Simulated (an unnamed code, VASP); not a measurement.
## As3P in VASP and in the unnamed code

```
P As
1.0
     7.83488    0.00000    0.00000
    -3.91744    6.78520    0.00000
     0.00000    0.00000    4.47880
P As
2 6
Direct
  0.33333 0.66667 0.25000
  0.66667 0.33333 0.75000
  0.77039 0.54079 0.25000
  0.22961 0.77039 0.75000
  0.45921 0.22961 0.25000
  0.22961 0.45921 0.75000
  0.77039 0.22961 0.25000
  0.54079 0.77039 0.75000
```

Alike in both runs: functional PBE; k mesh 6 × 6 × 8; occupations gaussian, width 0.1 eV; no spin polarisation.

The unnamed code relaxed the structure, and its values are those at the end. VASP's run is a single point on that final structure, the one shown.

|  | VASP | unnamed code |
| --- | --- | --- |
| version | VASP 6.6.1 | unnamed code |
| potentials or method | VASP PAW PBE potentials, release 64 (P, As) | scalar-relativistic, plane waves, PAW |
| plane-wave cutoff (eV) | 520 | 420 |
| valence electrons in the cell | 40 | 100 |

```tsv
	VASP	unnamed code	unnamed code less VASP
gap on the k mesh at the Fermi level (eV)	none	none	-
pressure (GPa)	0.2	0.0	-0.19
rms of the force components (eV/Å)	0.044	0.002	-0.0417
```

A gap of «none» marks a metal or a gap that the smearing closes. With one functional, cell and mesh, what is left measures potentials, basis and numerics. VASP's potentials hold 40 valence electrons a cell and the unnamed code's 100, so a difference there can come from the potentials and not from the codes.
